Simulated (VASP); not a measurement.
Input of a VASP 6.6.1 run:

The input INCAR:

```
PREC = Accurate
ENCUT = 520
EDIFF = 1E-7
ISMEAR = -1
SIGMA = 0.1
LREAL = False
LASPH = True
NELM = 80
ALGO = Normal
ISIF = 2
LWAVE = False
LCHARG = True
GGA = PE
LELF = True
LVHAR = True
NBANDS = 17
```

The input KPOINTS:

```
Automatic mesh
0
Gamma
  11 11 11
```

Contents of POSCAR:

```
TePb
1.0
    0.0000000000      3.1231411596      3.1231411596
    3.1231411596      0.0000000000      3.1231411596
    3.1231411596      3.1231411596      0.0000000000
Pb Te
1 1
Direct
    0.0000000000      0.0000000000      0.0000000000
    0.5000000000      0.5000000000      0.5000000000
```

Potentials or basis: VASP PAW PBE potentials, release 64 (Pb_d, Te).

Command:

```bash
$ cat potpaw_PBE.64/Pb_d/POTCAR potpaw_PBE.64/Te/POTCAR > POTCAR
$ mpirun -np 1 vasp_std > vasp.out
```

**Question.** Estimate the pressure.

**Answer.** 8.1 GPa.

Caveat: the cell stands under pressure.

Cost: the PBE single point behind this (2 atoms in its input) took 80 s of wall time on one MPI rank of Intel Xeon Platinum 8259CL (Skylake/Cascade Lake). The host was shared with other jobs.
